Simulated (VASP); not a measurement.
# FeSi (P2_13) in VASP: vibrations by perturbation theory with PBE

Aim: the vibrations by perturbation theory of FeSi with PBE.

Everything below comes from runs of VASP 6.6.1. Logs are shortened: lines on timing, memory, paths and dates and some standing lists are left out, and cuts for length are marked.

## 1. The cell of the first run

Symmetry: P2_13, No. 198, cubic system. Conventional cell: a = 4.448 Å, b = 4.448 Å, c = 4.448 Å, α = 90.00°, β = 90.00°, γ = 90.00°. Within 3.0 Å of Fe (site symmetry 3) lie 7 Si at 2.27 to 2.50 Å and 6 Fe at 2.73 Å. Within 3.0 Å of Si (site symmetry 3) lie 7 Fe at 2.27 to 2.50 Å and 6 Si at 2.76 Å.

## 2. Vibrations by perturbation theory, PBE

Input file INCAR:

```
  ALGO = Normal
  EDIFF = 1E-8
  ENCUT = 520
  GGA = PE
  IBRION = 8
  ISIF = 2
  ISMEAR = 0
  KPAR = 4
  LASPH = True
  LCHARG = False
  LREAL = False
  LWAVE = False
  NELM = 80
  NSW = 1
  PREC = Accurate
  SIGMA = 0.01
```

Input file KPOINTS:

```
k-points
0
Gamma
  8 8 8
```

Input file POSCAR:

```
FeSi
1.0
    4.4476157828      0.0000000000      0.0000000000
    0.0000000000      4.4476157828      0.0000000000
    0.0000000000      0.0000000000      4.4476157828
Fe Si
4 4
Direct
    0.1361163172      0.1361163172      0.1361163172
    0.3638836828      0.8638836828      0.6361163172
    0.6361163172      0.3638836828      0.8638836828
    0.8638836828      0.6361163172      0.3638836828
    0.8408470709      0.8408470709      0.8408470709
    0.6591529291      0.1591529291      0.3408470709
    0.3408470709      0.6591529291      0.1591529291
    0.1591529291      0.3408470709      0.6591529291
```

Potentials or basis: VASP PAW PBE potentials, release 64 (Fe, Si).

Launch:

```console
$ cat potpaw_PBE.64/Fe/POTCAR potpaw_PBE.64/Si/POTCAR > POTCAR
$ mpirun -np 4 vasp_std > vasp.out
```

OUTCAR:

```text
EDIFF = 1E-8
   ENCUT = 520
   GGA = PE
   IBRION = 8
   ISIF = 2
   ISMEAR = 0
   LASPH = True
   LREAL = False
   NELM = 80
   NSW = 1
   PREC = Accurate

 ion  position               nearest neighbor table
   1  0.136  0.136  0.136-   5 2.27   6 2.31   7 2.31   8 2.31   7 2.50   8 2.50   6 2.50   3 2.73
                             4 2.73   2 2.73   2 2.73   4 2.73   3 2.73
   2  0.364  0.864  0.636-   6 2.27   5 2.31   7 2.31   8 2.31   7 2.50   8 2.50   5 2.50   1 2.73
                             1 2.73   3 2.73   3 2.73   4 2.73   4 2.73
   3  0.636  0.364  0.864-   7 2.27   6 2.31   5 2.31   8 2.31   8 2.50   6 2.50   5 2.50   1 2.73
                             4 2.73   2 2.73   2 2.73   4 2.73   1 2.73
   4  0.864  0.636  0.364-   8 2.27   6 2.31   7 2.31   5 2.31   6 2.50   5 2.50   7 2.50   1 2.73
                             3 2.73   2 2.73   1 2.73   2 2.73   3 2.73
   5  0.841  0.841  0.841-   1 2.27   2 2.31   3 2.31   4 2.31   3 2.50   4 2.50   2 2.50   7 2.76
                             7 2.76   8 2.76   6 2.76   8 2.76   6 2.76
   6  0.659  0.159  0.341-   2 2.27   1 2.31   3 2.31   4 2.31   3 2.50   4 2.50   1 2.50   8 2.76
                             8 2.76   7 2.76   7 2.76   5 2.76   5 2.76
   7  0.341  0.659  0.159-   3 2.27   2 2.31   1 2.31   4 2.31   4 2.50   2 2.50   1 2.50   5 2.76
                             5 2.76   8 2.76   8 2.76   6 2.76   6 2.76
   8  0.159  0.341  0.659-   4 2.27   2 2.31   3 2.31   1 2.31   2 2.50   1 2.50   3 2.50   6 2.76
                             6 2.76   7 2.76   5 2.76   7 2.76   5 2.76

  LATTYP: Found a simple cubic cell.
 ALAT       =     4.4476157828

  Lattice vectors:

 A1 = (   4.4476157828,   0.0000000000,   0.0000000000)
 A2 = (   0.0000000000,   4.4476157828,   0.0000000000)
 A3 = (   0.0000000000,   0.0000000000,   4.4476157828)

Analysis of symmetry for initial positions (statically):
=====================================================================
 Subroutine PRICEL returns:
 Original cell was already a primitive cell.

 Routine SETGRP: Setting up the symmetry group for a
 simple cubic supercell.

 Subroutine GETGRP returns: Found 12 space group operations
 (whereof  3 operations were pure point group operations)
[... 1017 lines left out ...]
  --------------------------------------------------------------------------------
  x     3.73798     0.39754    -0.89219     1.25386     2.36063     0.50244
  y     0.89219    -3.73798    -0.39754     0.50244    -1.25386     2.36063
  z     0.39754    -0.89219     3.73798     2.36063    -0.50244    -1.25386

 SECOND DERIVATIVES (NOT SYMMETRIZED)
 ------------------------------------
               1X          1Y          1Z          2X          2Y          2Z          3X          3Y          3Z          4X          4Y          4Z          5X          5Y          5Z          6X          6Y          6Z          7X          7Y          7Z          8X          8Y          8Z
  1X   -15.655710   -0.097439   -0.091290    1.830675    0.088276    0.673137    3.741777   -0.671824   -0.574944    0.540622    0.566313    0.080087    2.147277    1.792748    2.041664    5.306430   -0.123945   -1.604850    1.358659   -1.592869    0.119107    0.730270    0.038740   -0.642912
  1Y    -0.091290  -15.655710   -0.097439    0.080087    0.540622    0.566313    0.673137    1.830675    0.088276   -0.574944    3.741777   -0.671824    2.041664    2.147277    1.792748   -0.642912    0.730270    0.038740   -1.604850    5.306430   -0.123945    0.119107    1.358659   -1.592869
  1Z    -0.097439   -0.091290  -15.655710   -0.671824   -0.574944    3.741777    0.566313    0.080087    0.540622    0.088276    0.673137    1.830675    1.792748    2.041664    2.147277   -1.592869    0.119107    1.358659    0.038740   -0.642912    0.730270   -0.123945   -1.604850    5.306430
  2X     1.830675    0.088276   -0.673137  -15.655710   -0.097439    0.091290    0.540622    0.566313   -0.080087    3.741777   -0.671824    0.574944    5.306430   -0.123945    1.604850    2.147277    1.792748   -2.041664    0.730270    0.038740    0.642912    1.358659   -1.592869   -0.119107
  2Y     0.080087    0.540622   -0.566313   -0.091290  -15.655710    0.097439   -0.574944    3.741777    0.671824    0.673137    1.830675   -0.088276   -0.642912    0.730270   -0.038740    2.041664    2.147277   -1.792748    0.119107    1.358659    1.592869   -1.604850    5.306430    0.123945
  2Z     0.671824    0.574944    3.741777    0.097439    0.091290  -15.655710   -0.088276   -0.673137    1.830675   -0.566313   -0.080087    0.540622    1.592869   -0.119107    1.358659   -1.792748   -2.041664    2.147277    0.123945    1.604850    5.306430   -0.038740    0.642912    0.730270
  3X     3.741777    0.671824    0.574944    0.540622   -0.566313   -0.080087  -15.655710    0.097439    0.091290    1.830675   -0.088276   -0.673137    1.358659    1.592869   -0.119107    0.730270   -0.038740    0.642912    2.147277   -1.792748   -2.041664    5.306430    0.123945    1.604850
  3Y    -0.673137    1.830675    0.088276    0.574944    3.741777   -0.671824    0.091290  -15.655710   -0.097439   -0.080087    0.540622    0.566313    1.604850    5.306430   -0.123945   -0.119107    1.358659   -1.592869   -2.041664    2.147277    1.792748    0.642912    0.730270    0.038740
  3Z    -0.566313    0.080087    0.540622   -0.088276    0.673137    1.830675    0.097439   -0.091290  -15.655710    0.671824   -0.574944    3.741777   -0.038740   -0.642912    0.730270    0.123945   -1.604850    5.306430   -1.792748    2.041664    2.147277    1.592869    0.119107    1.358659
  4X     0.540622   -0.566313    0.080087    3.741777    0.671824   -0.574944    1.830675   -0.088276    0.673137  -15.655710    0.097439   -0.091290    0.730270   -0.038740   -0.642912    1.358659    1.592869    0.119107    5.306430    0.123945   -1.604850    2.147277   -1.792748    2.041664
  4Y     0.574944    3.741777    0.671824   -0.673137    1.830675   -0.088276   -0.080087    0.540622   -0.566313    0.091290  -15.655710    0.097439   -0.119107    1.358659    1.592869    1.604850    5.306430    0.123945    0.642912    0.730270   -0.038740   -2.041664    2.147277   -1.792748
  4Z     0.088276   -0.673137    1.830675    0.566313   -0.080087    0.540622   -0.671824    0.574944    3.741777   -0.097439    0.091290  -15.655710   -0.123945    1.604850    5.306430    0.038740    0.642912    0.730270   -1.592869   -0.119107    1.358659    1.792748   -2.041664    2.147277
  5X     2.151060    2.043839    1.792731    5.299588   -0.644240    1.589717    1.354230    1.604884   -0.036909    0.722300   -0.124928   -0.126475  -12.449436   -2.839187   -2.838086   -0.078483   -0.209218   -0.083002    1.993781    0.080052   -0.082133    1.006961    0.088800   -0.215843
  5Y     1.792731    2.151060    2.043839   -0.126475    0.722300   -0.124928    1.589717    5.299588   -0.644240   -0.036909    1.354230    1.604884   -2.838086  -12.449436   -2.839187   -0.215843    1.006961    0.088800   -0.083002   -0.078483   -0.209218   -0.082133    1.993781    0.080052
  5Z     2.043839    1.792731    2.151060    1.604884   -0.036909    1.354230   -0.124928   -0.126475    0.722300   -0.644240    1.589717    5.299588   -2.839187   -2.838086  -12.449436    0.080052   -0.082133    1.993781    0.088800   -0.215843    1.006961   -0.209218   -0.083002   -0.078483
  6X     5.299588   -0.644240   -1.589717    2.151060    2.043839   -1.792731    0.722300   -0.124928    0.126475    1.354230    1.604884    0.036909   -0.078483   -0.209218    0.083002  -12.449436   -2.839187    2.838086    1.006961    0.088800    0.215843    1.993781    0.080052    0.082133
  6Y    -0.126475    0.722300    0.124928    1.792731    2.151060   -2.043839   -0.036909    1.354230   -1.604884    1.589717    5.299588    0.644240   -0.215843    1.006961   -0.088800   -2.838086  -12.449436    2.839187   -0.082133    1.993781   -0.080052   -0.083002   -0.078483    0.209218
  6Z    -1.604884    0.036909    1.354230   -2.043839   -1.792731    2.151060    0.644240   -1.589717    5.299588    0.124928    0.126475    0.722300   -0.080052    0.082133    1.993781    2.839187    2.838086  -12.449436    0.209218    0.083002   -0.078483   -0.088800    0.215843    1.006961
  7X     1.354230   -1.604884    0.036909    0.722300    0.124928    0.126475    2.151060   -2.043839   -1.792731    5.299588    0.644240   -1.589717    1.993781   -0.080052    0.082133    1.006961   -0.088800    0.215843  -12.449436    2.839187    2.838086   -0.078483    0.209218    0.083002
  7Y    -1.589717    5.299588   -0.644240    0.036909    1.354230    1.604884   -1.792731    2.151060    2.043839    0.126475    0.722300   -0.124928    0.083002   -0.078483   -0.209218    0.082133    1.993781    0.080052    2.838086  -12.449436   -2.839187    0.215843    1.006961    0.088800
  7Z     0.124928   -0.126475    0.722300    0.644240    1.589717    5.299588   -2.043839    1.792731    2.151060   -1.604884   -0.036909    1.354230   -0.088800   -0.215843    1.006961    0.209218   -0.083002   -0.078483    2.839187   -2.838086  -12.449436   -0.080052   -0.082133    1.993781
  8X     0.722300    0.124928   -0.126475    1.354230   -1.604884   -0.036909    5.299588    0.644240    1.589717    2.151060   -2.043839    1.792731    1.006961   -0.088800   -0.215843    1.993781   -0.080052   -0.082133   -0.078483    0.209218   -0.083002  -12.449436    2.839187   -2.838086
  8Y     0.036909    1.354230   -1.604884   -1.589717    5.299588    0.644240    0.126475    0.722300    0.124928   -1.792731    2.151060   -2.043839    0.082133    1.993781   -0.080052    0.083002   -0.078483    0.209218    0.215843    1.006961   -0.088800    2.838086  -12.449436    2.839187
  8Z    -0.644240   -1.589717    5.299588   -0.124928    0.126475    0.722300    1.604884    0.036909    1.354230    2.043839   -1.792731    2.151060   -0.209218    0.083002   -0.078483    0.088800    0.215843    1.006961    0.080052    0.082133    1.993781   -2.839187    2.838086  -12.449436

 Eigenvectors and eigenvalues of the dynamical matrix
 ----------------------------------------------------

   1 f  =   14.012590 THz    88.043699 2PiTHz  467.409687 cm-1    57.951389 meV
             X         Y         Z           dx          dy          dz
      0.605393  0.605393  0.605393     0.127543   -0.141240    0.031844
      1.618415  3.842223  2.829201     0.073277    0.033833   -0.210337
      2.829201  1.618415  3.842223     0.108300   -0.069540   -0.199481
      3.842223  2.829201  1.618415     0.162565    0.105534    0.020988
      3.739765  3.739765  3.739765     0.026165    0.001557   -0.083988
      2.931659  0.707851  1.515957    -0.285596   -0.363164    0.335552
      1.515957  2.931659  0.707851    -0.358556    0.413488    0.397918
      0.707851  1.515957  2.931659    -0.046795    0.048766   -0.146354
[... 243 lines left out ...]
  24 f/i=    0.005569 THz     0.034994 2PiTHz    0.185777 cm-1     0.023033 meV
             X         Y         Z           dx          dy          dz
      0.605393  0.605393  0.605393     0.053598    0.006320    0.404165
      1.618415  3.842223  2.829201     0.053281    0.006334    0.404162
      2.829201  1.618415  3.842223     0.053281    0.006278    0.404167
      3.842223  2.829201  1.618415     0.053598    0.006292    0.404160
      3.739765  3.739765  3.739765     0.037910    0.004388    0.286864
      2.931659  0.707851  1.515957     0.037949    0.004558    0.286887
      1.515957  2.931659  0.707851     0.037952    0.004393    0.286887
      0.707851  1.515957  2.931659     0.037913    0.004563    0.286865

--------------------------------------------------------------------------------------------------------

 ELASTIC MODULI CONTR FROM IONIC RELAXATION (kBar)
 Direction    XX          YY          ZZ          XY          YZ          ZX
 --------------------------------------------------------------------------------
 XX        -286.1814    -51.1588    -51.1588      0.0000     -0.0000      0.0000
 YY         -51.1588   -286.1814    -51.1588      0.0000     -0.0000     -0.0000
 ZZ         -51.1588    -51.1588   -286.1814     -0.0000      0.0000      0.0000
 XY           0.0000      0.0000     -0.0000    -73.4890     -0.0000     -0.0000
 YZ          -0.0000      0.0000      0.0000     -0.0000    -73.4890     -0.0000
 ZX           0.0000     -0.0000      0.0000     -0.0000     -0.0000    -73.4890
 --------------------------------------------------------------------------------
```

It took 15 min on 4 MPI ranks of AMD EPYC 9755, shared host; peak memory 1.2 GiB.

What came out:

```yaml
Highest_phonon_frequency_at_Γ: 467 cm⁻¹
```

Phonon frequencies in cm⁻¹ (negative: imaginary):
| q point | frequencies |
| --- | --- |
| (0.000, 0.000, 0.000) | 0 0 0 208 208 230 230 230 240 298 298 298 340 340 340 341 341 362 362 362 403 467 467 467 |

Caveat: the run has no spin polarisation. Spin polarisation is off, so any magnetic state and its effect on volume and gap are missing.
